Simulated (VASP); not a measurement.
ZrTi2B3: single point with PBE

The system is ZrTi2B3.

```xyz
6
Lattice="-2.4296 2.4296 3.9015 2.4296 -2.4296 3.9015 2.4296 2.4296 -3.9015" Properties=species:S:1:pos:R:3 pbc="T T T"
Zr    0.0000    0.0000    0.0000
Ti    0.0000    2.4296    0.0000
Ti    2.4296    0.0000    0.0000
B     0.0000    0.0000    2.3278
B     0.0000    0.0000    5.4752
B     0.0000    0.0000    3.9015
```

The cell was generated, and may not be a known phase.

```json
{"Program": "VASP 6.6.1", "Task": "single point", "Functional": "PBE", "Potentials or basis": "VASP PAW PBE potentials, release 64 (Zr_sv, Ti_sv, B)", "Cutoff": "500 eV", "k mesh": "5 × 5 × 5", "Occupations": "gaussian, width 0.2 eV", "Spin": "no spin polarisation"}
```

```
Pressure               : 0.2 GPa
Largest force          : 0.010 eV/Å
Band gap on the k mesh : zero (an odd number of electrons rules out a gap without spin polarisation)
```

Forces on the atoms (eV/Å):
```
Zr   0.000  0.000  0.000
Ti   0.000  0.000  0.000
Ti   0.000  0.000  0.000
B    0.000  0.000 -0.010
B    0.000  0.000  0.010
B    0.000  0.000  0.000
```

Stress tensor (GPa, compression positive):
```
 0.37  0.00  0.00
 0.00  0.37  0.00
 0.00  0.00 -0.02
```

Levels at points of the mesh, in eV from the Fermi level:
| k point | band 21 | band 22 | band 23 | band 24 | band 25 | band 26 |
| --- | --- | --- | --- | --- | --- | --- |
| (0.00, 0.00, 0.00) | -1.75 | -1.75 | -0.14 | 0.70 | 0.70 | 1.17 |

Wall time 84 s on 1 thread of Intel(R) Xeon(R) Processor (Emerald Rapids) (shared host), peak memory 0.26 GiB.

Caveat: an odd number of electrons without spin polarisation forces a metal; a magnetic or distorted state may lie lower.
